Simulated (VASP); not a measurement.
Input of a VASP 6.6.1 run:

INCAR

```
SYSTEM = Si
PREC = Accurate
ENCUT = 500
EDIFF = 1E-7
ISMEAR = 1
SIGMA = 0.05
LREAL = .FALSE.
LASPH = .TRUE.
NELM = 120
ALGO = Normal
ISIF = 3
LWAVE = .FALSE.
LCHARG = .FALSE.
GGA = PE
IBRION = 2
NSW = 50
EDIFFG = -0.01
PSTRESS = 300.0
GGA_COMPAT = .FALSE.
NELMIN = 4
```

Contents of KPOINTS:

```
Automatic mesh
0
G
  12 12 12
  0 0 0
```

The input POSCAR:

```
Si
1.0
    2.5270000000      0.0000000000      0.0000000000
   -1.2635000000      2.1884462000      0.0000000000
    0.0000000000      0.0000000000      2.3730000000
Si
1
Direct
    0.0000000000      0.0000000000      0.0000000000
```

Potentials or basis: VASP PAW PBE potentials, release 64 (Si).

Launch:

```console
$ cat potpaw_PBE.64/Si/POTCAR > POTCAR
$ mpirun -np 1 vasp_std > vasp.out
```

(1) Predict the relaxed cell.

(2) Estimate the space group after relaxing (to 0.1 Å).

Answers

(1) a = 2.467 Å, b = 2.467 Å, c = 2.374 Å, α = 90.00°, β = 90.00°, γ = 120.00°.

(2) P6/mmm (No. 191).

Run time: the PBE cell relaxation behind this took 29 s on one MPI rank of Intel Xeon Platinum 8259CL (Skylake/Cascade Lake). The host was shared, so the time is rough.
